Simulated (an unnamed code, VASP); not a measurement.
# Two plane-wave programs on NiO

```xyz
4
Lattice="0.0000 2.0913 2.0913 2.0913 0.0000 2.0913 4.1826 4.1826 0.0000" Properties=species:S:1:pos:R:3 pbc="T T T"
Ni    0.0000    0.0000    0.0000
Ni    2.0913    2.0913    0.0000
O     2.0913    2.0913    2.0913
O     4.1826    4.1826    2.0913
```

Alike in both runs: task single point; functional LDA; k mesh 8 × 8 × 8; occupations gaussian, width 0.05 eV; collinear spin; Hubbard terms Ni d U = 5.0 eV, J = 0.9 eV.

|  | VASP | unnamed code |
| --- | --- | --- |
| version | VASP 6.6.1 | unnamed code |
| potentials or method | VASP PAW LDA potentials, release 64 (Ni_sv_GW, O) | scalar-relativistic, plane waves, PAW |
| plane-wave cutoff (eV) | 700 | 420 |
| valence electrons in the cell | 48 | 48 |

VASP gave:

```
gap on the k mesh at the Fermi level (eV)                     : 1.28
least direct gap on the mesh (eV)                             : 1.28
pressure (GPa)                                                : -9.8
net moment per atom (μB)                                      : 1.00
size of the moment on the site where the two differ most (μB) : 1.72
```

Question: Which values does the unnamed code return?

Answer: gap on the k mesh at the Fermi level (eV): 1.08; least direct gap on the mesh (eV): 1.08; pressure (GPa): -7.2; net moment per atom (μB): 1.00; size of the moment on the site where the two differ most (μB): 1.66.

LDA's correlation is that of Perdew and Zunger in VASP and of Perdew and Wang (1992) in the unnamed code. Site moments also hang on the region over which each program counts them. The programs project onto different local orbitals, so the same U acts differently, and such runs can settle in different states.

Cost of the runs:

- unnamed code: 15 s of wall time on 2 threads of an Arm Neoverse V1, started by `dft run input.yaml --threads 2 --pin off --max-ram 3072MiB --backend cpu --events-out ev --progress --plain --runs-dir out`.

Each time is that of a single run on a shared host, so it is rough. A time includes anything else that the run computed. The unnamed code was a development build.
